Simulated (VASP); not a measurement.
A run of VASP 6.6.1:

File INCAR:

```
PREC = Accurate
ENCUT = 500
EDIFF = 1E-6
ISMEAR = 0
SIGMA = 0.1
LREAL = False
LASPH = True
NELM = 120
ALGO = Normal
ISIF = 2
LWAVE = False
LCHARG = False
GGA = PS
NBANDS = 42
GGA_COMPAT = False
```

KPOINTS

```
regular mesh
0
Gamma
  9 9 6
```

The input POSCAR:

```
NbSi2
1.0
    4.7688110594      0.0000000029      0.0000000000
   -2.3844055322      4.1299115219      0.0000000000
    0.0000000000      0.0000000000      6.5730784486
Nb Si
3 6
Direct
    0.0000000000      0.5000000000      0.1666666667
    0.5000000000      0.5000000000      0.8333333333
    0.5000000000      0.0000000000      0.5000000000
    0.8404372713      0.6808745426      0.5000000000
    0.1595627287      0.8404372713      0.8333333333
    0.6808745426      0.8404372713      0.1666666667
    0.1595627287      0.3191254574      0.5000000000
    0.8404372713      0.1595627287      0.8333333333
    0.3191254574      0.1595627287      0.1666666667
```

Potentials or basis: VASP PAW PBE potentials, release 64 (Nb_sv, Si).

Launch:

```console
$ cat potpaw_PBE.64/Nb_sv/POTCAR potpaw_PBE.64/Si/POTCAR > POTCAR
$ mpirun -np 1 vasp_std > vasp.out
```

Hardware: 1 thread of Intel Xeon 8481C (shared host).

Question: Estimate the wall time of this run.

Answer: It took 3.8 min on 1 thread of Intel Xeon 8481C, with other jobs on the host, peak memory 0.34 GiB. Counts: scf iterations 14, k points 48.
